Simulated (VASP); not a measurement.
PbSe:

```
Pb Se
1.0
     5.34946    0.00000    0.00000
     0.00000    5.34946    0.00000
     0.00000    0.00000    4.22127
Pb Se
2 2
Direct
  0.50000 0.00000 0.31825
  0.00000 0.50000 0.68175
  0.00000 0.00000 0.00000
  0.50000 0.50000 0.00000
```

Base run:

```yaml
Program: VASP 6.6.1
Functional: LDA
Potentials_or_basis: VASP PAW LDA potentials, release 64 (Pb_d, Se)
Cutoff: 520 eV
k_mesh: 6 × 6 × 8
Occupations: gaussian, width 0.05 eV
Spin: no spin polarisation
```

Its results: band gap on the k mesh 0.32 eV (least direct gap 0.78 eV); pressure -3.9 GPa; largest force 0.198 eV/Å.

The run is repeated on the same cell with these changes: functional from LDA to PBEsol; potentials or basis from VASP PAW LDA potentials, release 64 (Pb_d, Se) to VASP PAW PBE potentials, release 64 (Pb_d, Se). What comes out?

Band gap on the k mesh 0.36 eV (least direct gap 0.83 eV); pressure -2.6 GPa; largest force 0.106 eV/Å.

Caveats: spin-orbit coupling is left out, which moves the levels of the heavy elements; the cell stands under tension (at least some runs); the PAW data sets were made with another functional, which shifts forces and pressure a little (at least some runs).

A k mesh can miss the band edges.

Wall-clock times with 4 atoms in the input: LDA single point, 45 s; PBEsol single point, 53 s. They ran on one MPI rank of Intel Xeon 6975P-C (Granite Rapids). Launch command: `mpirun -np 1 vasp_std > vasp.out`. The times give a sense of scale, and aren't a controlled comparison. The hosts were shared with other jobs, which can slow a run.
